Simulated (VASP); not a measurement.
**SiAg16: single point with PBE**

System: SiAg16, a slab with vacuum.

```
CELL_PARAMETERS angstrom
8.18000 0.00000 0.00000
0.00000 5.78413 0.00000
0.00000 0.00000 16.33810
ATOMIC_POSITIONS crystal
Ag 0.25000 0.24999 0.06121
Ag 0.75000 0.24999 0.06121
Ag 0.25000 0.75000 0.06121
Ag 0.75000 0.75000 0.06121
Ag 0.23582 0.17551 0.22273
Ag 0.04994 0.67706 0.21231
Ag 0.89644 0.15985 0.20166
Ag 0.70622 0.17121 0.34387
Ag 0.01868 0.32809 0.58971
Ag 0.68373 0.54218 0.47484
Ag 0.90782 0.57780 0.36970
Ag 0.57164 0.08636 0.55030
Ag 0.18225 0.64496 0.46028
Ag 0.26483 0.01264 0.54730
Ag 0.91412 0.77319 0.54207
Ag 0.47610 0.47123 0.37428
Si 0.54801 0.77836 0.31309
```

```
Program                : VASP 6.6.1
Task                   : single point
Functional             : PBE
Potentials or basis    : VASP PAW PBE potentials, release 64 (Ag, Si)
Cutoff                 : 520 eV
k mesh                 : 2 × 3 × 1
Occupations            : fermi-dirac, width 0.1 eV
Spin                   : no spin polarisation
Dipole correction      : no
Further INCAR settings : LREAL = Auto; ALGO = Normal; EDIFF = 1e-06; NBANDS = 104
```

The largest force is 4.438 eV/Å and the band gap on the k mesh is 0.03 eV (least direct gap 0.09 eV).

Forces on the atoms (eV/Å):
```
Ag  -0.111  0.128  0.046
Ag  -0.204  0.108 -0.205
Ag  -0.124  0.022  0.561
Ag   0.220  0.082  0.494
Ag  -0.096 -0.106  0.250
Ag   0.056 -0.069 -0.268
Ag   0.411 -0.132  0.198
Ag   0.164 -0.999 -0.073
Ag  -0.154 -0.164 -0.676
Ag   0.128 -0.254  2.433
Ag   0.553  0.132 -1.272
Ag   1.269  0.176 -0.523
Ag   0.674 -0.695 -0.290
Ag  -1.044  0.308  0.140
Ag   0.556  1.105  0.559
Ag  -3.553 -2.657 -0.135
Si   1.255  3.016 -1.239
```

Levels at points of the mesh, in eV from the valence-band top:
| k point | band 86 | band 87 | band 88 | band 89 | band 90 | band 91 | band 92 | band 93 | band 94 | band 95 |
| --- | --- | --- | --- | --- | --- | --- | --- | --- | --- | --- |
| (0.00, 0.00, 0.00) | -1.61 | -1.09 | -0.86 | -0.24 | -0.07 | 0.03 | 0.56 | 1.27 | 1.38 | 1.58 |
| (0.50, 0.00, 0.00) | -1.69 | -0.99 | -0.39 | -0.09 | 0.00 | 0.52 | 0.98 | 1.37 | 1.49 | 1.75 |

It took 12 min on 1 thread of Intel(R) Xeon(R) Platinum 8259CL CPU @ 2.50GHz (Skylake/Cascade Lake), on a shared host, peak memory 0.83 GiB.

Caveat: the atoms stand as in a frame of molecular dynamics; there is no dipole correction, which matters where the two faces differ.
